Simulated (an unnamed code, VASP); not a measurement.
This is a calculation of TlCl for the unnamed code.

File input.yaml:

```yaml
crystal:
  lattice:
    - [3.834, 0.0, 0.0]
    - [0.0, 3.834, 0.0]
    - [0.0, 0.0, 3.834]
  atoms:
    - { symbol: Tl, position: [0.0, 0.0, 0.0] }
    - { symbol: Cl, position: [0.5, 0.5, 0.5] }
kpoints:
  mp_grid: { grid: [6, 6, 6] }
scf:
  occupations: { method: fermi_dirac, width: 0.05 }
hamiltonian:
  xc: pbesol
  pseudopotentials: { kind: all_electron, datasets: crystal }
output:
  forces: true
  stress: true
  eigenvalues: true
```

Potentials or basis: all-electron PAW datasets made for the crystal.

The run is started by

```console
$ dft run input.yaml --threads 2 --pin off --max-ram 8192MiB --backend cpu --events-out ev --progress --plain --runs-dir out
```

Question: Translate it to VASP 6.6.1. Potentials there: VASP PAW PBE potentials, release 64 (Tl_d, Cl).

Answer: As run (the cutoff follows the program's own potentials):

File INCAR:

```
SYSTEM = TlCl
  PREC = Accurate
  ENCUT = 500
  EDIFF = 1E-6
  ISMEAR = -1
  SIGMA = 0.05
  LREAL = .False.
  LASPH = .True.
  NELM = 120
  ALGO = Normal
  ISIF = 2
  LWAVE = .False.
  LCHARG = .True.
  GGA = PS
  LELF = .True.
  LVHAR = .True.
  NBANDS = 17
  GGA_COMPAT = .False.
```

File KPOINTS:

```
Automatic mesh
0
Gamma
  6 6 6
  0 0 0
```

File POSCAR:

```
TlCl
1.0
    3.8340000000      0.0000000000      0.0000000000
    0.0000000000      3.8340000000      0.0000000000
    0.0000000000      0.0000000000      3.8340000000
Tl Cl
1 1
Direct
    0.0000000000      0.0000000000      0.0000000000
    0.5000000000      0.5000000000      0.5000000000
```

Potentials or basis: VASP PAW PBE potentials, release 64 (Tl_d, Cl).

Run with:

```sh
$ cat potpaw_PBE.64/Tl_d/POTCAR potpaw_PBE.64/Cl/POTCAR > POTCAR
$ mpirun -np 1 vasp_std > vasp.out
```

Both were run:

|  | VASP | unnamed code | unnamed code less VASP |
| --- | --- | --- | --- |
| gap on the k mesh at the Fermi level (eV) | 1.94 | 1.93 | -0.006 |
| least direct gap on the mesh (eV) | 1.94 | 1.93 | -0.006 |
| pressure (GPa) | -1.4 | -1.3 | +0.06 |

VASP's potentials were made for PBE, not for PBEsol. The unnamed code ran all-electron here, and VASP with PAW potentials.

Neither program's run includes spin-orbit coupling.

Time and hardware:

|  | unnamed code | VASP |
| --- | --- | --- |
| wall time | 2.4 s | not given |
| run on | 2 threads | 1 core |
| processor | AMD EPYC 7R43 (Zen 3) | Intel Xeon Platinum 8375C (Ice Lake) |
| launch command | `dft run input.yaml --threads 2 --pin off --max-ram 8192MiB --backend cpu --events-out ev --progress --plain --runs-dir out` | `mpirun -np 1 vasp_std > vasp.out` |

Each time is that of a single run on a shared host, so it is rough. A run may also have computed things that aren't shown. The unnamed code was a development build. These times show the scale of the cost.
